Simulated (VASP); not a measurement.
Runs of VASP 6.6.1 on Ti. The structure is that of space group Im-3m (No. 229), or close to it. The cells are those of the table. This isn't the form of Ti at room conditions, which is hcp.

| level | cell | k mesh | cutoff (eV) | gap on the mesh (eV) | pressure (GPa) |
| --- | --- | --- | --- | --- | --- |
| PBE | a = 2.818 Å, angles 109.5°, 1 atom | 8 × 8 × 8 | 500 | none | (a) |
| PBE | a = 2.825 Å, angles 109.5°, 1 atom | 8 × 8 × 8 | 500 | none | -1.1 |
| r2SCAN | a = 2.818 Å, angles 109.5°, 1 atom | 18 × 18 × 18 | 550 | none | 0.1 |
| r2SCAN | a = 2.814 Å, angles 109.5°, 1 atom | 18 × 18 × 18 | 550 | none | 0.5 |

Alike in all rows: task single point; potentials or basis VASP PAW PBE potentials, release 64 (Ti_sv); no spin polarisation; smearing gaussian 0.05 eV.

Question: Fill in the values left out.

Answer: (a) -0.3.

Caveats: the PAW data sets were made with another functional, which shifts forces and pressure a little (at least some runs).

A gap of «none» marks levels without a gap at the run's occupations.

Wall-clock times: PBE single point (2 runs), 4.3 to 5.2 s each; r2SCAN single point (2 runs), 87 s to 1.7 min each. They ran on one MPI rank of Intel Xeon Platinum 8375C (Ice Lake). Launch command: `mpirun -np 1 vasp_std > vasp.out`. Each time covers all that its run computed. The hosts were shared with other jobs, which can slow a run.
